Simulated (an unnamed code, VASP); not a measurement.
**InP: VASP beside the unnamed code**

```
CELL_PARAMETERS angstrom
0.00000 3.02940 2.95379
3.02940 0.00000 2.95379
3.02940 3.02940 0.00000
ATOMIC_POSITIONS crystal
In 0.00000 0.00000 0.00000
P 0.25000 0.25000 0.25000
```

Change from the starting cell: biaxial_xy strain +2.6%.

Alike in both runs: task single point; functional HSE06; k mesh 6 × 6 × 6; no spin polarisation.

|  | VASP | unnamed code |
| --- | --- | --- |
| version | VASP 6.6.1 | unnamed code |
| potentials or method | VASP PAW PBE potentials, release 64 (In_d, P) | plane waves, PAW |
| plane-wave cutoff (eV) | 520 | 420 |
| occupations | gaussian, width 0.01 eV | fixed |
| valence electrons in the cell | 18 | 18 |

VASP gave:

| Property | Result |
| --- | --- |
| gap on the k mesh at the Fermi level (eV) | 0.96 |
| pressure (GPa) | -3.5 |
| traceless stress, the component that is largest in VASP (GPa) | 0.78 |

Question: Which values does the unnamed code return?

Answer: gap on the k mesh at the Fermi level (eV): 0.96; pressure (GPa): -3.3; traceless stress, the component that is largest in VASP (GPa): 0.78.

The unnamed code's warnings: stress exchange threshold loose, stress scf threshold loose.
